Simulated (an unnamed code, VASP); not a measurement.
# Sr in VASP and in the unnamed code

INCAR

```
  PREC = Accurate
  ENCUT = 520
  EDIFF = 1E-6
  ISMEAR = 0
  SIGMA = 0.15
  LREAL = False
  LASPH = True
  NELM = 60
  ALGO = Fast
  ISIF = 2
  LWAVE = False
  LCHARG = False
  GGA = PS
  NBANDS = 17
```

File KPOINTS:

```
regular mesh
0
Gamma
  12 12 8
```

POSCAR

```
Sr
1.0
    4.1945366888      0.0000000000      0.0000000000
   -2.0972683444      3.6325753296      0.0000000000
    0.0000000000      0.0000000000      6.8785266073
Sr
2
Direct
    0.2777133645      0.6666666667      0.2391982681
    0.7222866355      0.3333333333      0.7608017319
```

Input for the unnamed code:

```yaml
crystal:
  lattice:
    - [4.1945366888, 0.0, 0.0]
    - [-2.0972683444, 3.6325753296, 0.0]
    - [0.0, 0.0, 6.8785266073]
  atoms:
    - { symbol: Sr, position: [0.2777133645, 0.6666666667, 0.2391982681] }
    - { symbol: Sr, position: [0.7222866355, 0.3333333333, 0.7608017319] }
basis:
  ecutwfc: 420
kpoints:
  mp_grid: { grid: [12, 12, 8] }
hamiltonian:
  xc: pbesol
scf:
  occupations: { method: gaussian, width: 0.15 }
output:
  forces: true
  stress: true
  eigenvalues: true
```

Change from the starting cell: mode 4 frozen in at -0.233 Å and mode 6 at -0.074 Å (largest displacements).

Alike in both runs: task single point; functional PBEsol; k mesh 12 × 12 × 8; occupations gaussian, width 0.15 eV; no spin polarisation.

|  | VASP | unnamed code |
| --- | --- | --- |
| version | VASP 6.6.1 | unnamed code |
| potentials or method | VASP PAW PBE potentials, release 64 (Sr_sv) | scalar-relativistic, plane waves, PAW |
| plane-wave cutoff (eV) | 520 | 420 |
| valence electrons in the cell | 20 | 20 |

|  | VASP | unnamed code | unnamed code less VASP |
| --- | --- | --- | --- |
| gap on the k mesh at the Fermi level (eV) | none | none | - |
| pressure (GPa) | 0.0 | 0.0 | -0.01 |
| traceless stress, the component that is largest in VASP (GPa) | 0.63 | 0.62 | -0.002 |
| rms of the force components (eV/Å) | 0.165 | 0.165 | 0.0000 |

VASP's potentials were made for PBE, not for PBEsol. Atom by atom the forces differ by 0.000 eV/Å (rms over components). A gap of «none» marks a metal or a gap that the smearing closes. With one functional, cell and mesh, what is left measures potentials, basis and numerics.

Cost of the runs:

|  | VASP | unnamed code |
| --- | --- | --- |
| wall time | not given | 37 s |
| run on | 1 core | 1 thread |
| processor | Intel Xeon 8259CL | Arm Neoverse V2 |
| launch command | `mpirun -np 1 vasp_std > vasp.out` | `dft run input.yaml --threads 1 --pin off --max-ram 2048MiB --backend cpu --events-out ev --progress --plain --runs-dir out` |

Each time is that of a single run on a host shared with other jobs, which can slow it. A run may also have computed things that aren't shown. The unnamed code was a development build. These times show the scale of the cost.
